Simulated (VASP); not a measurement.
# SrO in VASP: notebook

SrO is run at these levels: r2SCAN; tasks: single point.

Program: VASP 6.6.1. These are calculated values, not measurements. Logs are shortened: lines on timing, memory, paths and dates and some standing lists are left out, and cuts for length are marked.

## (1) The cell of the first run

It takes space group I4/mmm (No. 139, tetragonal). The conventional cell has a = 3.649 Å, b = 3.649 Å, c = 5.186 Å, α = 90.00°, β = 90.00°, γ = 90.00°. Sr (site symmetry 4/mmm) has 6 O at 2.58 to 2.59 Å within 3.4 Å. Within 3.4 Å of O (site symmetry 4/mmm) lie 6 Sr at 2.58 to 2.59 Å.

## (2) Single point, r2SCAN (z stretched by +0.5 %, x and y held)

Contents of POSCAR:

```
SrO
1.0
    0.0000000000      2.5803147778      2.5932163517
    2.5803147778      0.0000000000      2.5932163517
    2.5803147778      2.5803147778      0.0000000000
Sr O
1 1
Direct
    0.5000000000      0.5000000000      0.5000000000
    0.0000000000      0.0000000000      0.0000000000
```

Contents of INCAR.step1:

```
PREC     = Accurate       # precision mode
ENCUT    = 660            # plane-wave cutoff, eV
ISMEAR   = 0              # smearing method
SIGMA    = 0.01           # smearing width, eV
LREAL    = F              # projectors in reciprocal space
LASPH    = T              # aspherical terms in the spheres
NELM     = 120            # most SCF steps
NBANDS   = 15             # bands
GGA      = PE             # functional
ALGO     = Normal         # electronic algorithm
EDIFF    = 1E-5           # SCF threshold, eV
LWAVE    = T              # write WAVECAR
LCHARG   = F              # write CHGCAR
GGA_COMPAT= F
```

Contents of INCAR.step2:

```
PREC     = Accurate       # precision mode
ENCUT    = 660            # plane-wave cutoff, eV
EDIFF    = 1E-6           # SCF threshold, eV
ISMEAR   = 0              # smearing method
SIGMA    = 0.01           # smearing width, eV
LREAL    = F              # projectors in reciprocal space
LASPH    = T              # aspherical terms in the spheres
NELM     = 120            # most SCF steps
ALGO     = Normal         # electronic algorithm
ISIF     = 2              # what is computed and relaxed
LWAVE    = F              # write WAVECAR
LCHARG   = F              # write CHGCAR
METAGGA  = R2SCAN         # meta-GGA
LMIXTAU  = T            
NBANDS   = 15             # bands
ISTART   = 1            
GGA_COMPAT= F
```

Contents of KPOINTS:

```
Automatic mesh
0
Gamma
  8 8 8
```

Potentials or basis: VASP PAW PBE potentials, release 64 (Sr_sv, O).

Command:

```bash
$ cat potpaw_PBE.64/Sr_sv/POTCAR potpaw_PBE.64/O/POTCAR > POTCAR
$ cp INCAR.step1 INCAR
$ mpirun -np 1 vasp_std > vasp.out
$ cp INCAR.step2 INCAR
$ mpirun -np 1 vasp_std > vasp.out
```

OUTCAR:

```text
PREC = Accurate
   ENCUT = 660
   EDIFF = 1E-6
   ISMEAR = 0
   LREAL = F
   LASPH = T
   NELM = 120
   ISIF = 2
   METAGGA = R2SCAN
   ISTART = 1

 ion  position               nearest neighbor table
   1  0.500  0.500  0.500-   2 2.58   2 2.58   2 2.58   2 2.58   2 2.59   2 2.59
   2  0.000  0.000  0.000-   1 2.58   1 2.58   1 2.58   1 2.58   1 2.59   1 2.59

  LATTYP: Found a body centered tetragonal cell.
 ALAT       =     3.6491161540
 C/A-ratio  =     1.4212846302

  Lattice vectors:

 A1 = (  -2.5803147778,   0.0000000000,   2.5932163517)
 A2 = (   2.5803147778,   0.0000000000,   2.5932163517)
 A3 = (   0.0000000000,   2.5803147778,  -2.5932163517)

Analysis of symmetry for initial positions (statically):
=====================================================================
 Subroutine PRICEL returns:
 Original cell was already a primitive cell.

 Routine SETGRP: Setting up the symmetry group for a
 body centered tetragonal supercell.

 Subroutine GETGRP returns: Found 16 space group operations
 (whereof 16 operations were pure point group operations)
 out of a pool of 16 trial point group operations.

The static configuration has the point symmetry D_4h.

Analysis of symmetry for dynamics (positions and initial velocities):
=====================================================================
 Subroutine PRICEL returns:
 Original cell was already a primitive cell.

 Routine SETGRP: Setting up the symmetry group for a
 body centered tetragonal supercell.

 Subroutine GETGRP returns: Found 16 space group operations
 (whereof 16 operations were pure point group operations)
 out of a pool of 16 trial point group operations.

The dynamic configuration has the point symmetry D_4h.

 Subroutine INISYM returns: Found 16 space group operations
 (whereof 16 operations are pure point group operations),
 and found     1 'primitive' translations

----------------------------------------------------------------------------------------

                                     Primitive cell

  volume of cell :      34.5314

  direct lattice vectors                    reciprocal lattice vectors
     0.000000000  2.580314778  2.593216352    -0.193774808  0.193774808  0.192810754
     2.580314778  0.000000000  2.593216352     0.193774808 -0.193774808  0.192810754
     2.580314778  2.580314778  0.000000000     0.193774808  0.193774808 -0.192810754

  length of vectors
     3.658250319  3.658250319  3.649116154     0.335072140  0.335072140  0.335072140

  position of ions in fractional coordinates (direct lattice)
     0.500000000  0.500000000  0.500000000
     0.000000000  0.000000000  0.000000000

  ion indices of the primitive-cell ions
   primitive index   ion index
                 1           1
                 2           2

----------------------------------------------------------------------------------------

 KPOINTS: Automatic mesh

Automatic generation of k-mesh.
 Grid dimensions read from file:
 generate k-points for:    8    8    8

 Generating k-lattice:

  Cartesian coordinates                     Fractional coordinates (reciprocal lattice)
    -0.024221851  0.024221851  0.024101344     0.125000000  0.000000000  0.000000000
     0.024221851 -0.024221851  0.024101344     0.000000000  0.125000000  0.000000000
     0.024221851  0.024221851 -0.024101344     0.000000000  0.000000000  0.125000000

  Length of vectors
     0.041884018  0.041884018  0.041884018

  Shift w.r.t. Gamma in fractional coordinates (k-lattice)
     0.000000000  0.000000000  0.000000000

 Subroutine IBZKPT returns following result:
 ===========================================

 Found     59 irreducible k-points:

 Following reciprocal coordinates:
            Coordinates               Weight
  0.000000  0.000000  0.000000      1.000000
  0.125000  0.000000  0.000000      8.000000
  0.250000  0.000000  0.000000      8.000000
  0.375000  0.000000  0.000000      8.000000
  0.500000  0.000000  0.000000      4.000000
  0.125000  0.125000  0.000000      2.000000
[... 16 lines left out ...]
  0.250000  0.000000  0.125000     16.000000
  0.375000  0.000000  0.125000     16.000000
 [... further k-points ...]
   k-points           NKPTS =     59   k-points in BZ     NKDIM =     59   number of bands    NBANDS=     15
   number of dos      NEDOS =    301   number of ions     NIONS =      2
   total plane-waves  NPLWV =  32768
   dimension x,y,z NGX =    32 NGY =   32 NGZ =   32
   dimension x,y,z NGXF=    64 NGYF=   64 NGZF=   64
   ions per type =               1   1
   NGX,Y,Z   is equivalent  to a cutoff of  14.54, 14.54, 14.58 a.u.
   NGXF,Y,Z  is equivalent  to a cutoff of  29.08, 29.08, 29.16 a.u.
 SYSTEM =  unknown system
   PREC   = accura    normal or accurate (medium, high low for compatibility)
   ISTART =      1    job   : 0-new  1-cont  2-samecut
   ICHARG =      0    charge: 1-file 2-atom 10-const
   ISPIN  =      1    spin polarized calculation?
[... 29 lines left out ...]
   LORBIT       =      0    0 simple, 1 ext, 2 COOP (PROOUT), +10 PAW based schemes
   METAGGA = R2SCAN    functional components
   LHFCALC =     F    Hartree Fock is set to
   AEXX    =    0.0000 exact exchange contribution
   IVDW    =     0    specifies the selected vdW correction
   LEPSILON=     F    determine dielectric tensor
   LRPA    =     F    only Hartree local field effects (RPA)
 non-spin polarized calculation
 Gauss-broadening in eV      SIGMA  =   0.01
  energy-cutoff  :      660.00
  volume of cell :       34.53
 maximum number of plane-waves:      1363
   NGX = 15   NGY = 15   NGZ = 15

 number of electron      16.0000000 magnetization

 Free energy of the ion-electron system (eV)
  ---------------------------------------------------
  ext. energy  EPLUGINS =         0.00000000
  ---------------------------------------------------
  free energy    TOTEN  =       -27.06013162 eV

  energy without entropy =      -27.06013162  energy(sigma->0) =      -27.06013162

 E-fermi :   1.4685     XC(G=0): -10.5037

 val. band max:        1.2719088431   @ k =   0.0000   0.0000   0.0000
 cond. band min:       5.0132312036   @ k =   0.5000   0.0000   0.5000
 fundamental gap:      3.7413223605
 Fermi energy:         1.4684853359

 k-point     1 :       0.0000    0.0000    0.0000
  band No.  band energies     occupation
      1     -32.2611      2.00000
      2     -14.7408      2.00000
      3     -13.3035      2.00000
      4     -13.2989      2.00000
      5     -13.2989      2.00000
      6       1.2554      2.00000
      7       1.2719      2.00000
      8       1.2719      2.00000
      9       5.8096      0.00000
     10       7.9857      0.00000
     11       8.0222      0.00000
     12       8.0222      0.00000
     13      10.2623      0.00000
     14      10.3293      0.00000
     15      14.4879      0.00000

 k-point     2 :       0.1250    0.0000    0.0000
  band No.  band energies     occupation
      1     -32.2424      2.00000
      2     -15.0281      2.00000
      3     -13.3137      2.00000
      4     -13.3093      2.00000
      5     -13.0595      2.00000
      6       0.8455      2.00000
      7       1.0744      2.00000
      8       1.0832      2.00000
      9       6.4871      0.00000
     10       7.8492      0.00000
     11       8.3063      0.00000
     12       8.3270      0.00000
     13      10.6637      0.00000
     14      10.7330      0.00000
     15      15.4919      0.00000

 k-point     3 :       0.2500    0.0000    0.0000
  band No.  band energies     occupation
      1     -32.1967      2.00000
      2     -15.5323      2.00000
      3     -13.3416      2.00000
      4     -13.3342      2.00000
      5     -12.6680      2.00000
      6       0.0528      2.00000
      7       0.6670      2.00000
      8       0.6715      2.00000
      9       7.7541      0.00000
     10       8.0292      0.00000
     11       9.1420      0.00000
     12       9.1549      0.00000
     13      11.6744      0.00000
     14      11.7468      0.00000
     15      17.4853      0.00000
[... 343 lines left out ...]
 k-point    23 :       0.2500    0.0000    0.1250
  band No.  band energies     occupation
      1     -32.1996      2.00000
      2     -15.3903      2.00000
      3     -13.3999      2.00000
      4     -13.3793      2.00000
      5     -12.7677      2.00000
      6       0.0595      2.00000
      7       0.8944      2.00000
      8       0.9871      2.00000
      9       7.0287      0.00000
     10       7.5697      0.00000
     11       9.3693      0.00000
     12       9.4980      0.00000
     13      11.0909      0.00000
     14      11.9762      0.00000
     15      17.5039      0.00000

 k-point    24 :       0.3750    0.0000    0.1250
  band No.  band energies     occupation
      1     -32.1537      2.00000
      2     -15.7469      2.00000
      3     -13.4275      2.00000
      4     -13.4159      2.00000
      5     -12.5674      2.00000
      6      -0.3165      2.00000
      7       0.4397      2.00000
      8       0.6147      2.00000
      9       7.3708      0.00000
     10       8.8485      0.00000
     11      10.2959      0.00000
     12      10.4454      0.00000
     13      12.3190      0.00000
     14      12.9049      0.00000
     15      17.6945      0.00000

 [... further k-points ...]
[... 5 lines left out ...]
  --------------------------------------------------------------------------------------
  -------------------------------------------------------------------------------------
  Total        0.0268621      0.0268621     -0.1187086      0.0000000      0.0000000     -0.0000000
  in kB        1.2463381      1.2463381     -5.5078080      0.0000000      0.0000000     -0.0000000
  external PRESSURE =      -1.0050439 kB  Pullay stress =       0.0000000 kB

 VOLUME and BASIS-vectors are now :
 -----------------------------------------------------------------------------
  energy-cutoff  :      660.00
  volume of cell :       34.53
      direct lattice vectors                 reciprocal lattice vectors
     0.000000000  2.580314778  2.593216352    -0.193774808  0.193774808  0.192810754
     2.580314778  0.000000000  2.593216352     0.193774808 -0.193774808  0.192810754
     2.580314778  2.580314778  0.000000000     0.193774808  0.193774808 -0.192810754

 POSITION                                       TOTAL-FORCE (eV/Angst)
 -----------------------------------------------------------------------------------
      2.58031      2.58031      2.59322        -0.000000      0.000000      0.000000
      0.00000      0.00000      0.00000         0.000000     -0.000000     -0.000000
 -----------------------------------------------------------------------------------
    total drift:                                0.000000     -0.000000     -0.000000

  FREE ENERGIE OF THE ION-ELECTRON SYSTEM (eV)
  ---------------------------------------------------
  free  energy   TOTEN  =       -27.0601316206 eV

  energy  without entropy=      -27.0601316206  energy(sigma->0) =      -27.06013162
```

It took 3.6 min on 1 thread of Intel Xeon 8481C, shared host; peak memory 0.21 GiB.

Results:

| Property | Result |
| --- | --- |
| Free energy | -27.0601 eV |
| Pressure | -0.1 GPa |
| Band gap on the k mesh | 3.74 eV (least direct gap 3.84 eV) |

Stress tensor (GPa, compression positive):
```
 0.12  0.00  0.00
 0.00  0.12  0.00
 0.00  0.00 -0.55
```

Caveat: the cell differs from its parent crystal (z stretched by +0.5 %, x and y held); the PAW data sets were made with another functional, which shifts forces and pressure a little.

## (3) Single point, r2SCAN (equal xy, yz and zx engineering shears of -0.5 %)

Contents of POSCAR:

```
SrO
1.0
   -0.0129015739      2.5738639908      2.5738639908
    2.5738639908     -0.0129015739      2.5738639908
    2.5738639908      2.5738639908     -0.0129015739
Sr O
1 1
Direct
    0.5000000000      0.5000000000      0.5000000000
    0.0000000000      0.0000000000      0.0000000000
```

Contents of INCAR.step1:

```
ALGO = Normal
EDIFF = 1E-5
ENCUT = 660
GGA = PE
GGA_COMPAT = False
ISMEAR = 0
LASPH = True
LCHARG = False
LREAL = False
LWAVE = True
NBANDS = 15
NELM = 120
PREC = Accurate
SIGMA = 0.01
```

Contents of INCAR.step2:

```
ALGO = Normal
EDIFF = 1E-6
ENCUT = 660
GGA_COMPAT = False
ISIF = 2
ISMEAR = 0
ISTART = 1
LASPH = True
LCHARG = False
LMIXTAU = True
LREAL = False
LWAVE = False
METAGGA = R2SCAN
NBANDS = 15
NELM = 120
PREC = Accurate
SIGMA = 0.01
```

Contents of KPOINTS:

```
k-points
0
Gamma
  8 8 8
```

Potentials or basis: VASP PAW PBE potentials, release 64 (Sr_sv, O).

Command:

```bash
$ cat potpaw_PBE.64/Sr_sv/POTCAR potpaw_PBE.64/O/POTCAR > POTCAR
$ cp INCAR.step1 INCAR
$ mpirun -np 1 vasp_std > vasp.out
$ cp INCAR.step2 INCAR
$ mpirun -np 1 vasp_std > vasp.out
```

Wall time 3.6 min (1 thread of Intel Xeon 8481C, shared host); peak memory 0.2 GiB.

The run converged. Its results:

```
Free energy            : -27.0595 eV
Pressure               : 0.3 GPa
Band gap on the k mesh : 3.74 eV (least direct gap 3.84 eV)
```

Stress tensor (GPa, compression positive):
```
0.35 0.27 0.27
0.27 0.35 0.27
0.27 0.27 0.35
```

Levels at points of the mesh, in eV from the valence-band top:
| k point | band 5 | band 6 | band 7 | band 8 | band 9 | band 10 | band 11 | band 12 |
| --- | --- | --- | --- | --- | --- | --- | --- | --- |
| (0.00, 0.00, 0.00) | -14.55 | -0.02 | -0.02 | 0.00 | 4.57 | 6.71 | 6.71 | 6.81 |
| (0.50, 0.00, 0.00) | -13.54 | -2.11 | -1.13 | -1.09 | 7.05 | 8.98 | 9.35 | 9.45 |
| (0.50, 0.50, 0.00) | -14.90 | -0.46 | -0.11 | -0.10 | 3.74 | 8.43 | 10.84 | 11.01 |
| (0.50, 0.50, 0.50) | -13.56 | -2.11 | -1.14 | -1.14 | 7.07 | 8.99 | 9.45 | 9.45 |

Caveat: the cell differs from its parent crystal (equal xy, yz and zx engineering shears of -0.5 %); the PAW data sets were made with another functional, which shifts forces and pressure a little. A k mesh can miss the band edges.

## (4) Single point, r2SCAN

This run uses another cell than the first one, of 17.18 Å³/atom.

Contents of POSCAR:

```
SrO
1.0
    0.0000000000      2.5803147778      2.5803147778
    2.5803147778      0.0000000000      2.5803147778
    2.5803147778      2.5803147778      0.0000000000
Sr O
1 1
Direct
    0.5000000000      0.5000000000      0.5000000000
    0.0000000000      0.0000000000      0.0000000000
```

Contents of INCAR.step1:

```
SYSTEM = SrO
  PREC = Accurate
  ENCUT = 660
  ISMEAR = -1
  SIGMA = 0.05
  LREAL = .False.
  LASPH = .True.
  NELM = 120
  NBANDS = 15
  GGA = PE
  ALGO = Normal
  EDIFF = 1E-5
  LWAVE = .True.
  LCHARG = .False.
  GGA_COMPAT = .False.
```

Contents of INCAR.step2:

```
SYSTEM = SrO
  PREC = Accurate
  ENCUT = 660
  EDIFF = 1E-6
  ISMEAR = -1
  SIGMA = 0.05
  LREAL = .False.
  LASPH = .True.
  NELM = 120
  ALGO = Normal
  ISIF = 2
  LWAVE = .False.
  LCHARG = .True.
  METAGGA = R2SCAN
  LMIXTAU = .True.
  LELF = .True.
  LVHAR = .True.
  NBANDS = 15
  ISTART = 1
  GGA_COMPAT = .False.
```

Contents of KPOINTS:

```
Automatic mesh
0
Gamma
  12 12 12
  0 0 0
```

Command:

```bash
$ cat potpaw_PBE.64/Sr_sv/POTCAR potpaw_PBE.64/O/POTCAR > POTCAR
$ cp INCAR.step1 INCAR
$ mpirun -np 1 vasp_std > vasp.out
$ cp INCAR.step2 INCAR
$ mpirun -np 1 vasp_std > vasp.out
```

Run time: 2.7 min. Hardware: 1 thread of Intel Xeon 8481C, shared host; peak memory 0.22 GiB.

It converged, with:

| Item | Value |
| --- | --- |
| Free energy | -27.0600 eV |
| Pressure | 0.4 GPa |
| Band gap on the k mesh | 3.75 eV (least direct gap 3.84 eV) |

Levels at points of the mesh, in eV from the valence-band top:
| k point | band 5 | band 6 | band 7 | band 8 | band 9 | band 10 | band 11 | band 12 |
| --- | --- | --- | --- | --- | --- | --- | --- | --- |
| (0.00, 0.00, 0.00) | -14.54 | 0.00 | 0.00 | 0.00 | 4.58 | 6.76 | 6.76 | 6.76 |
| (0.50, 0.00, 0.00) | -13.53 | -2.10 | -1.11 | -1.11 | 7.07 | 8.99 | 9.42 | 9.42 |
| (0.50, 0.50, 0.00) | -14.89 | -0.45 | -0.09 | -0.09 | 3.75 | 8.44 | 10.85 | 11.02 |

Caveat: the PAW data sets were made with another functional, which shifts forces and pressure a little.

## (5) Single point, r2SCAN (atom 1 moved by [-0.01, -0.01, -0.01] A)

POSCAR, as its differences from that of step 4:

```diff
@@ -8,3 +8,3 @@
 Direct
-    0.5000000000      0.5000000000      0.5000000000
+    0.4980622519      0.4980622519      0.4980622519
     0.0000000000      0.0000000000      0.0000000000
```

Contents of INCAR.step1:

```
PREC = Accurate
ENCUT = 660
ISMEAR = 0
SIGMA = 0.01
LREAL = False
LASPH = True
NELM = 120
NBANDS = 15
GGA = PE
ALGO = Normal
EDIFF = 1E-5
LWAVE = True
LCHARG = False
GGA_COMPAT = False
```

Contents of INCAR.step2:

```
PREC = Accurate
ENCUT = 660
EDIFF = 1E-6
ISMEAR = 0
SIGMA = 0.01
LREAL = False
LASPH = True
NELM = 120
ALGO = Normal
ISIF = 2
LWAVE = False
LCHARG = False
METAGGA = R2SCAN
LMIXTAU = True
NBANDS = 15
ISTART = 1
GGA_COMPAT = False
```

Contents of KPOINTS:

```
regular mesh
0
Gamma
  8 8 8
```

Command:

```bash
$ cat potpaw_PBE.64/Sr_sv/POTCAR potpaw_PBE.64/O/POTCAR > POTCAR
$ cp INCAR.step1 INCAR
$ mpirun -np 1 vasp_std > vasp.out
$ cp INCAR.step2 INCAR
$ mpirun -np 1 vasp_std > vasp.out
```

Run time: 83 s. Hardware: 1 thread of Intel Xeon 8481C, shared host; peak memory 0.22 GiB.

Results (log left out):

* Free energy: -27.0597 eV
* Pressure: 0.4 GPa
* Largest force: 0.041 eV/Å
* Band gap on the k mesh: 3.75 eV (least direct gap 3.85 eV)

Forces on the atoms (eV/Å):
```
Sr   0.024  0.024  0.024
O   -0.024 -0.024 -0.024
```

Levels at points of the mesh, in eV from the valence-band top:
```
           k point  band 6  band 7  band 8  band 9  band 10  band 11
(0.00, 0.00, 0.00)    0.00    0.00    0.00    4.58     6.76     6.76
(0.50, 0.00, 0.00)   -2.09   -1.11   -1.11    7.07     8.99     9.42
(0.50, 0.50, 0.50)   -2.09   -1.11   -1.11    7.07     8.99     9.42
(0.50, 0.50, 0.00)   -0.45   -0.09   -0.09    3.75     8.44    10.85
```

Caveat: the cell differs from its parent crystal (atom 1 moved by [-0.01, -0.01, -0.01] A); the PAW data sets were made with another functional, which shifts forces and pressure a little. A k mesh can miss the band edges.

## (6) Summary

| cell | k mesh | smearing | gap on the mesh (eV) | pressure (GPa) |
| --- | --- | --- | --- | --- |
| a = 3.658, b = 3.658, c = 3.649 Å, angles 60.1, 60.1, 59.8°, 2 atoms, atomic positions A | 8 × 8 × 8 | gaussian 0.01 eV | 3.74 | -0.1 |
| a = 3.640 Å, angles 60.3°, 2 atoms, atomic positions A | 8 × 8 × 8 | gaussian 0.01 eV | 3.74 | 0.3 |
| a = 3.649 Å, angles 60.0°, 2 atoms, atomic positions A | 12 × 12 × 12 | fermi-dirac 0.05 eV | 3.75 | 0.4 |
| a = 3.649 Å, angles 60.0°, 2 atoms, atomic positions B | 8 × 8 × 8 | gaussian 0.01 eV | 3.75 | 0.4 |

Alike in all rows: task single point; level r2SCAN; potentials or basis VASP PAW PBE potentials, release 64 (Sr_sv, O); no spin polarisation; cutoff (eV) 660.

Caveats: the PAW data sets were made with another functional, which shifts forces and pressure a little.

Absolute energies hang on the potentials; compare differences alone.
